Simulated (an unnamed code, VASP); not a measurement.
## Sc2As3Se3 in VASP and in the unnamed code

```xyz
8
Lattice="4.3856 0.0000 0.0000 0.0000 4.3856 0.0000 0.0000 0.0000 9.6192" Properties=species:S:1:pos:R:3 pbc="T T T"
Sc    0.0000    0.0000    0.0000
Sc    2.1928    2.1928    0.0000
As    2.1928    2.1928    2.1644
As    2.1928    2.1928    7.4547
As    0.0000    0.0000    4.8096
Se    0.0000    2.1928    0.0000
Se    2.1928    0.0000    0.0000
Se    2.1928    2.1928    4.8096
```

Alike in both runs: task relaxation of cell and atoms; functional PBE; k mesh 4 × 4 × 2; occupations gaussian, width 0.2 eV; no spin polarisation.

```csv
,VASP,unnamed code
version,VASP 6.6.1,unnamed code
potentials or method,"VASP PAW PBE potentials, release 64 (Sc_sv, As, Se)","scalar-relativistic, plane waves, PAW"
plane-wave cutoff (eV),600,420
valence electrons in the cell,55,115
```

The unnamed code gave:

* gap on the k mesh at the Fermi level, each at its own relaxed structure (eV): none
* relaxed volume (Å³/atom): 33.50
* relaxed length of the cell vector where the two differ most in proportion (Å): 5.171

**Question.** Which values does VASP return?

**Answer.** gap on the k mesh at the Fermi level, each at its own relaxed structure (eV): none; relaxed volume (Å³/atom): 33.65; relaxed length of the cell vector where the two differ most in proportion (Å): 5.192.

A gap of «none» marks a metal or a gap that the smearing closes. VASP's potentials hold 55 valence electrons a cell and the unnamed code's 115, so a difference there can come from the potentials and not from the codes.

Noted on VASP's run: the volume moved by over 15 %.

Time and hardware:

|  | VASP | unnamed code |
| --- | --- | --- |
| wall time | not given | 54 s |
| run on | 1 core | 1 thread |
| processor | Intel Xeon 6975P-C (Granite Rapids) | Intel Xeon 6975P-C (Granite Rapids) |
| launch command | `mpirun -np 1 vasp_std > vasp.out` | `dft run input.yaml --threads 1 --pin off --max-ram 2560MiB --backend cpu --events-out ev --progress --plain --runs-dir out` |

Each run was timed once on a shared host, so it is rough. The unnamed code's time covers its whole relaxation, of 9 steps. The unnamed code was a development build.
